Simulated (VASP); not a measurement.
Sn2Bi3O3:

```xyz
8
Lattice="-2.9474 2.9474 5.5856 2.9474 -2.9474 5.5856 2.9474 2.9474 -5.5856" Properties=species:S:1:pos:R:3 pbc="T T T"
Sn    0.0000    0.0000    3.9334
Sn    0.0000    0.0000    7.2378
Bi    0.0000    2.9474    2.7928
Bi    2.9474    0.0000    2.7928
Bi    0.0000    0.0000    0.0000
O     0.0000    0.0000    9.1423
O     0.0000    0.0000    2.0290
O     0.0000    0.0000    5.5856
```

The cell was generated, and may not be a known phase.

| Item | Value |
| --- | --- |
| Program | VASP 6.6.1 |
| Task | relaxation of cell and atoms |
| Functional | PBE |
| Potentials or basis | VASP PAW PBE potentials, release 64 (Sn_d, Bi_d, O) |
| Cutoff | 600 eV |
| k mesh | 4 × 4 × 4 |
| Occupations | gaussian, width 0.2 eV |
| Spin | no spin polarisation |

At the start: pressure 21.4 GPa; volume 24.26 Å³/atom.

How do energy, volume and symmetry change on relaxing?

Over 20 steps the energy falls by 746.9 meV/atom and the volume is 25.41 Å³/atom (+4.7 %); space group I4/mmm (No. 139, to 0.1 Å) before and after.

Step by step:
```tsv
step	energy change (eV)	largest force (eV/Å)	pressure (GPa)	volume (Å³)
1	0.0000	11.2422	21.37	194.09
2	-0.0070	2.0830	-5.65	286.82
3	-1.3117	2.9399	-4.84	269.86
4	-2.2833	3.6026	-4.06	257.15
5	-4.2937	5.0228	0.65	225.41
6	-4.1855	4.9051	7.00	209.70
7	-4.3887	5.1591	2.28	220.36
8	-5.0518	0.8205	-6.53	244.14
9	-5.4027	1.2618	-4.05	232.75
10	-5.7842	0.2035	0.49	215.61
11	-5.7902	0.3403	-0.11	217.30
12	-5.8473	0.2288	-0.13	215.01
13	-5.9395	0.1480	0.12	207.97
14	-5.9198	0.3029	1.86	193.28
15	-5.9636	0.1949	0.63	202.07
16	-5.9639	0.2181	0.77	200.73
17	-5.9599	0.2376	-1.15	205.96
18	-5.9729	0.1843	-0.12	203.09
19	-5.9734	0.1448	0.03	203.47
20	-5.9751	0.0179	-0.06	203.29
```

Final structure:
```xyz
8
Lattice="-2.7287 2.7287 6.8257 2.7287 -2.7287 6.8257 2.7287 2.7287 -6.8257" Properties=species:S:1:pos:R:3 pbc="T T T"
Sn    0.0000    0.0000    4.7859
Sn    0.0000    0.0000    8.8656
Bi    0.0000    2.7287    3.4129
Bi    2.7287    0.0000    3.4129
Bi    0.0000    0.0000    0.0000
O     0.0000    0.0000   11.4612
O     0.0000    0.0000    2.1903
O     0.0000    0.0000    6.8257
```

The PBE cell relaxation behind this (8 atoms in its input) took 40 min (wall time) on one MPI rank of AMD EPYC 9R45 (Zen 5). Launch command: `mpirun -np 1 vasp_std > vasp.out`. The host was shared with other jobs.
